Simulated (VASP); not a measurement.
# SiO2 (P3_112) in VASP: single point with PBE

Aim: the single point of SiO2 with PBE.

All numbers are computed with VASP 6.6.1; they aren't measurements. Logs are shortened: lines on timing, memory, paths and dates and some standing lists are left out, and cuts for length are marked.

### 1 The cell of the first run

The structure is trigonal, space group P3_112 (No. 151). The conventional cell has a = 5.187 Å, b = 5.187 Å, c = 5.680 Å, α = 90.00°, β = 90.00°, γ = 120.00°. Si (site symmetry 2) has 4 O at 1.61 to 1.64 Å within 2.1 Å. O (site symmetry 2) has 2 Si at 1.64 Å within 2.2 Å. Within 2.1 Å of O (site symmetry 2) lie 2 Si at 1.61 Å.

### 2 Single point, PBE

File INCAR:

```
SYSTEM = SiO2
ALGO = Normal
EDIFF = 1E-6
ENCUT = 520
GGA = PE
ISIF = 2
ISMEAR = 0
LASPH = .TRUE.
LCHARG = .FALSE.
LREAL = .FALSE.
LWAVE = .FALSE.
NBANDS = 34
NELM = 60
PREC = Accurate
SIGMA = 0.1
```

File KPOINTS:

```
k-points
0
G
  6 6 4
  0 0 0
```

File POSCAR:

```
SiO2
1.0
    5.1871393300      0.0000000000      0.0000000000
   -2.5935696700      4.4921944300      0.0000000000
    0.0000000000      0.0000000000      5.6800011400
Si O
3 6
Direct
    0.0000000000      0.5000000000      0.0000000000
    0.5000000000      0.5000000000      0.3333333300
    0.5000000000      0.0000000000      0.6666666700
    0.7889564600      0.5779129200      0.1666666700
    0.2600459800      0.5200919700      0.1666666700
    0.7889564600      0.2110435400      0.8333333300
    0.2600459800      0.7399540200      0.8333333300
    0.4220870800      0.2110435400      0.5000000000
    0.4799080300      0.7399540200      0.5000000000
```

Potentials or basis: VASP PAW PBE potentials, release 64 (Si, O).

Started as:

```
cat potpaw_PBE.64/Si/POTCAR potpaw_PBE.64/O/POTCAR > POTCAR
mpirun -np 1 vasp_std > vasp.out
```

OUTCAR:

```text
SYSTEM = SiO2
   EDIFF = 1E-6
   ENCUT = 520
   GGA = PE
   ISIF = 2
   ISMEAR = 0
   LASPH = .TRUE.
   LREAL = .FALSE.
   NELM = 60
   PREC = Accurate

 ion  position               nearest neighbor table
   1  0.000  0.500  0.000-   5 1.61   7 1.61   6 1.64   4 1.64
   2  0.500  0.500  0.333-   5 1.61   9 1.61   4 1.64   8 1.64
   3  0.500  0.000  0.667-   7 1.61   9 1.61   6 1.64   8 1.64
   4  0.789  0.578  0.167-   2 1.64   1 1.64
   5  0.260  0.520  0.167-   1 1.61   2 1.61
   6  0.789  0.211  0.833-   3 1.64   1 1.64
   7  0.260  0.740  0.833-   3 1.61   1 1.61
   8  0.422  0.211  0.500-   2 1.64   3 1.64
   9  0.480  0.740  0.500-   3 1.61   2 1.61

  LATTYP: Found a hexagonal cell.
 ALAT       =     5.1871393300
 C/A-ratio  =     1.0950161117

  Lattice vectors:

 A1 = (   5.1871393300,   0.0000000000,   0.0000000000)
 A2 = (  -2.5935696700,   4.4921944300,   0.0000000000)
 A3 = (   0.0000000000,   0.0000000000,   5.6800011400)

Analysis of symmetry for initial positions (statically):
=====================================================================
 Subroutine PRICEL returns:
 Original cell was already a primitive cell.

 Routine SETGRP: Setting up the symmetry group for a
 hexagonal supercell.

 Subroutine GETGRP returns: Found  6 space group operations
 (whereof  2 operations were pure point group operations)
 out of a pool of 24 trial point group operations.

The static configuration has the point symmetry C_2 .
 The point group associated with its full space group is D_3 .

Analysis of symmetry for dynamics (positions and initial velocities):
=====================================================================
 Subroutine PRICEL returns:
 Original cell was already a primitive cell.

 Routine SETGRP: Setting up the symmetry group for a
 hexagonal supercell.

 Subroutine GETGRP returns: Found  6 space group operations
 (whereof  2 operations were pure point group operations)
 out of a pool of 24 trial point group operations.

The dynamic configuration has the point symmetry C_2 .
 The point group associated with its full space group is D_3 .

 Subroutine INISYM returns: Found  6 space group operations
 (whereof  2 operations are pure point group operations),
 and found     1 'primitive' translations

----------------------------------------------------------------------------------------

                                     Primitive cell

  volume of cell :     132.3533

  direct lattice vectors                    reciprocal lattice vectors
     5.187139330  0.000000000  0.000000000     0.192784488  0.111304176  0.000000000
    -2.593569670  4.492194430  0.000000000     0.000000000  0.222608352  0.000000000
     0.000000000  0.000000000  5.680001140     0.000000000  0.000000000  0.176056303

  length of vectors
     5.187139330  5.187139330  5.680001140     0.222608352  0.222608352  0.176056303

  position of ions in fractional coordinates (direct lattice)
     0.000000000  0.500000000  0.000000000
     0.500000000  0.500000000  0.333333330
     0.500000000  0.000000000  0.666666670
     0.788956460  0.577912920  0.166666670
     0.260045980  0.520091970  0.166666670
     0.788956460  0.211043540  0.833333330
     0.260045980  0.739954020  0.833333330
     0.422087080  0.211043540  0.500000000
     0.479908030  0.739954020  0.500000000

  ion indices of the primitive-cell ions
   primitive index   ion index
                 1           1
                 2           2
                 3           3
                 4           4
                 5           5
                 6           6
                 7           7
                 8           8
                 9           9

----------------------------------------------------------------------------------------

 KPOINTS: k-points

Automatic generation of k-mesh.
 Grid dimensions read from file:
 generate k-points for:    6    6    4

 Generating k-lattice:

  Cartesian coordinates                     Fractional coordinates (reciprocal lattice)
     0.032130748  0.018550696  0.000000000     0.166666667 -0.000000000  0.000000000
     0.000000000  0.037101392  0.000000000     0.000000000  0.166666667  0.000000000
     0.000000000  0.000000000  0.044014076     0.000000000  0.000000000  0.250000000

  Length of vectors
     0.037101392  0.037101392  0.044014076

  Shift w.r.t. Gamma in fractional coordinates (k-lattice)
     0.000000000  0.000000000  0.000000000

 Subroutine IBZKPT returns following result:
 ===========================================

 Found     24 irreducible k-points:

 Following reciprocal coordinates:
            Coordinates               Weight
  0.000000  0.000000  0.000000      1.000000
  0.166667  0.000000  0.000000      6.000000
  0.333333  0.000000  0.000000      6.000000
  0.500000  0.000000  0.000000      3.000000
  0.166667  0.166667  0.000000      6.000000
  0.333333  0.166667  0.000000     12.000000
[... 16 lines left out ...]
  0.333333  0.166667  0.500000     12.000000
  0.333333  0.333333  0.500000      2.000000
   k-points           NKPTS =     24   k-points in BZ     NKDIM =     24   number of bands    NBANDS=     34
   number of dos      NEDOS =    301   number of ions     NIONS =      9
   total plane-waves  NPLWV =  67200
   dimension x,y,z NGX =    40 NGY =   40 NGZ =   42
   dimension x,y,z NGXF=    80 NGYF=   80 NGZF=   84
   ions per type =               3   6
   NGX,Y,Z   is equivalent  to a cutoff of  12.82, 12.82, 12.29 a.u.
   NGXF,Y,Z  is equivalent  to a cutoff of  25.64, 25.64, 24.59 a.u.
 SYSTEM =  SiO2
   PREC   = accura    normal or accurate (medium, high low for compatibility)
   ISTART =      0    job   : 0-new  1-cont  2-samecut
   ICHARG =      2    charge: 1-file 2-atom 10-const
   ISPIN  =      1    spin polarized calculation?
   LNONCOLLINEAR =      F non collinear calculations
   LSORBIT =      F    spin-orbit coupling
   LASPH  =      T    aspherical Exc in radial PAW
   ENCUT  =  520.0 eV  38.22 Ry    6.18 a.u.   9.64  9.64 10.56*2*pi/ulx,y,z
   NELM   =     60;   NELMIN=  2; NELMDL= -5     # of ELM steps
   EDIFF  = 0.1E-05   stopping-criterion for ELM
   LREAL  =      F    real-space projection
   EDIFFG = 0.1E-04   stopping-criterion for IOM
   NSW    =      0    number of steps for IOM
   IBRION =     -1    ionic relax: 0-MD 1-quasi-New 2-CG
   NFREE  =      0    steps in history (QN), initial steepest desc. (CG)
   ISIF   =      2    stress and relaxation
   ISYM   =      2    0-nonsym 1-usesym 2-fastsym
   POTIM  = 0.5000    time-step for ionic-motion
   TEBEG  =    0.0;   TEEND  =   0.0 temperature during run
   PSTRESS=    0.0 pullay stress
   NELECT =      48.0000    total number of electrons
   NUPDOWN=      -1.0000    fix difference up-down
   EMIN   =  10.00;   EMAX   =-10.00  energy-range for DOS
   EFERMI =   0.00;   METHOD = LEGACY
   ISMEAR =     0;   SIGMA  =   0.10  broadening in eV -4-tet -1-fermi 0-gaus
   EFERMI_NEDOS =   21; number of points for ismear=-14 and -15
   IALGO  =     38    algorithm
   IMIX   =      4    mixing-type and parameters
     AMIX     =   0.40;   BMIX     =  1.00
     AMIX_MAG =   1.60;   BMIX_MAG =  1.00
  volume/ion in A,a.u.               =      14.71        99.24
  Fermi-wavevector in a.u.,A,eV,Ry     =   1.167464  2.206188 18.544373  1.362973
  Thomas-Fermi vector in A             =   2.303964
   LORBIT       =      0    0 simple, 1 ext, 2 COOP (PROOUT), +10 PAW based schemes
   GGA     = PE    functional components
   LHFCALC =     F    Hartree Fock is set to
   AEXX    =    0.0000 exact exchange contribution
   IVDW    =     0    specifies the selected vdW correction
   LEPSILON=     F    determine dielectric tensor
   LRPA    =     F    only Hartree local field effects (RPA)
 non-spin polarized calculation
 Gauss-broadening in eV      SIGMA  =   0.10
  energy-cutoff  :      520.00
  volume of cell :      132.35
 maximum number of plane-waves:      3621
 NGX is ok and might be reduce to    40
   NGX = 19   NGY = 19   NGZ = 21

 number of electron      47.9999972 magnetization

 Free energy of the ion-electron system (eV)
  ---------------------------------------------------
  ext. energy  EPLUGINS =         0.00000000
  ---------------------------------------------------
  free energy    TOTEN  =       -68.57279447 eV

  energy without entropy =      -68.57279447  energy(sigma->0) =      -68.57279447

 E-fermi :   1.2591     XC(G=0):  -8.3256

 val. band max:        0.8417144801   @ k =   0.0000   0.0000   0.5000
 cond. band min:       5.0432231076   @ k =   0.0000   0.0000   0.0000
 fundamental gap:      4.2015086275
 Fermi energy:         1.2591409824

 k-point     1 :       0.0000    0.0000    0.0000
  band No.  band energies     occupation
      1     -19.2171      2.00000
      2     -17.7788      2.00000
      3     -17.7788      2.00000
      4     -17.5310      2.00000
      5     -16.6754      2.00000
      6     -16.6754      2.00000
[... 26 lines left out ...]
     33      12.7924      0.00000
     34      12.7989      0.00000

 k-point     2 :       0.1667    0.0000    0.0000
  band No.  band energies     occupation
      1     -19.1520      2.00000
      2     -17.9123      2.00000
      3     -17.7528      2.00000
      4     -17.4808      2.00000
      5     -16.7137      2.00000
      6     -16.6885      2.00000
[... 26 lines left out ...]
     33      12.2349      0.00000
     34      12.6276      0.00000
[... 775 lines left out ...]
     33      11.2298      0.00000
     34      11.4778      0.00000

 k-point    24 :       0.3333    0.3333    0.5000
  band No.  band energies     occupation
      1     -18.6564      2.00000
      2     -18.1710      2.00000
      3     -18.0836      2.00000
      4     -17.4277      2.00000
      5     -17.2926      2.00000
      6     -16.1744      2.00000
[... 26 lines left out ...]
     33      11.0320      0.00000
     34      11.0394      0.00000

------------------------ aborting loop because EDIFF is reached ----------------------------------------

  FORCE on cell =-STRESS in cart. coord.  units (eV):
  Direction    XX          YY          ZZ          XY          YZ          ZX
  --------------------------------------------------------------------------------------
  -------------------------------------------------------------------------------------
  Total       -0.4440506     -0.4440506      7.1319885      0.0000000      0.0000000      0.0000000
  in kB       -5.3753674     -5.3753674     86.3348890      0.0000000      0.0000000      0.0000000
  external PRESSURE =      25.1947180 kB  Pullay stress =       0.0000000 kB

 VOLUME and BASIS-vectors are now :
 -----------------------------------------------------------------------------
  energy-cutoff  :      520.00
  volume of cell :      132.35
      direct lattice vectors                 reciprocal lattice vectors
     5.187139330  0.000000000  0.000000000     0.192784488  0.111304176  0.000000000
    -2.593569670  4.492194430  0.000000000     0.000000000  0.222608352  0.000000000
     0.000000000  0.000000000  5.680001140     0.000000000  0.000000000  0.176056303

 POSITION                                       TOTAL-FORCE (eV/Angst)
 -----------------------------------------------------------------------------------
     -1.29678      2.24610      0.00000         0.524532      0.302839      0.000000
      1.29678      2.24610      1.89333        -0.524532      0.302839      0.000000
      2.59357      0.00000      3.78667         0.000000     -0.605678      0.000000
      2.59357      2.59610      0.94667         0.000000     -0.019977     -0.000000
     -0.00000      2.33635      0.94667         0.000000     -3.742126      0.000000
      3.54507      0.94805      4.73333        -0.017301      0.009989      0.000000
     -0.57023      3.32402      4.73333        -3.240776      1.871063     -0.000000
      1.64207      0.94805      2.84000         0.017301      0.009989      0.000000
      0.57023      3.32402      2.84000         3.240776      1.871063      0.000000
 -----------------------------------------------------------------------------------
    total drift:                                0.000130     -0.000052      0.000069

  FREE ENERGIE OF THE ION-ELECTRON SYSTEM (eV)
  ---------------------------------------------------
  free  energy   TOTEN  =       -68.5727944732 eV

  energy  without entropy=      -68.5727944732  energy(sigma->0) =      -68.57279447
```

Run time: 41 s. Hardware: 1 thread of Intel Xeon 6975P-C (Granite Rapids), shared host; peak memory 0.27 GiB.

What came out:

```
Free energy            : -68.5728 eV
Pressure               : 2.5 GPa
Largest force          : 3.742 eV/Å
Band gap on the k mesh : 4.20 eV, indirect (least direct gap 4.56 eV)
```

Forces in eV/Å, atoms in the order of the input:
```
Si   0.525  0.303  0.000
Si  -0.525  0.303  0.000
Si   0.000 -0.606  0.000
O    0.000 -0.020  0.000
O    0.000 -3.742  0.000
O   -0.017  0.010  0.000
O   -3.241  1.871  0.000
O    0.017  0.010  0.000
O    3.241  1.871  0.000
```

Caveat: forces of over 1 eV/Å act on the atoms, so gaps and moduli don't describe the material at rest.
